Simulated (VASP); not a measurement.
Crystal: Ni2N.

```xyz
6
Lattice="2.4543 0.0000 0.0000 -1.2271 2.1255 0.0000 0.0000 0.0000 9.5461" Properties=species:S:1:pos:R:3 pbc="T T T"
Ni    0.0000    1.4170    5.9902
Ni    1.2271    0.7085    1.2171
Ni    0.0000    1.4170    8.3290
Ni    1.2271    0.7085    3.5559
N     0.0000    1.4170    2.3865
N     1.2271    0.7085    7.1596
```

```yaml
Program: VASP 6.6.1
Task: relaxation of cell and atoms
Functional: PBE
Potentials_or_basis: VASP PAW PBE potentials, release 64 (Ni, N)
Cutoff: 600 eV
k_mesh: 12 × 12 × 2
Occupations: gaussian, width 0.1 eV
Spin: no spin polarisation
```

At the start: pressure 57.7 GPa; volume 8.30 Å³/atom.

Task: Where does the relaxation end?

Result: Over 12 steps the energy falls by 361.6 meV/atom and the volume is 9.46 Å³/atom (+14.0 %); space group P6_3/mmc (No. 194, to 0.05 Å).

The path:
```csv
step,energy change (eV),largest force (eV/Å),pressure (GPa),volume (Å³)
1,0.0000,3.1813,57.67,49.80
2,1.0386,2.0618,-35.00,74.43
3,-1.6661,0.4550,-5.75,58.61
4,-1.6746,0.3355,-3.65,58.11
5,-1.6757,0.2825,-2.71,57.89
6,-2.0535,0.2224,-1.71,57.83
7,-2.1136,0.5162,-0.51,57.73
8,-2.1186,0.6476,0.06,57.68
9,-2.1597,0.0472,-3.00,57.72
10,-2.1598,0.0112,-3.15,57.72
11,-2.1655,0.0062,2.03,56.19
12,-2.1695,0.0124,-0.07,56.77
```

Final structure:
```
Ni N
1.0
     2.71945    0.00000    0.00000
    -1.35973    2.35511    0.00000
     0.00000    0.00000    8.86453
Ni N
4 2
Cartesian
  0.0000 1.5701 5.4727
  1.3597 0.7850 1.0404
  0.0000 1.5701 7.8241
  1.3597 0.7850 3.3918
  0.0000 1.5701 2.2161
  1.3597 0.7850 6.6484
```

Caveat: the run has no spin polarisation.

The PBE cell relaxation behind this (6 atoms in its input) took 11 min (wall time) on one MPI rank of Intel Xeon Platinum 8488C (Sapphire Rapids). Launch command: `mpirun -np 1 vasp_std > vasp.out`. The host was shared with other jobs, which can slow a run.
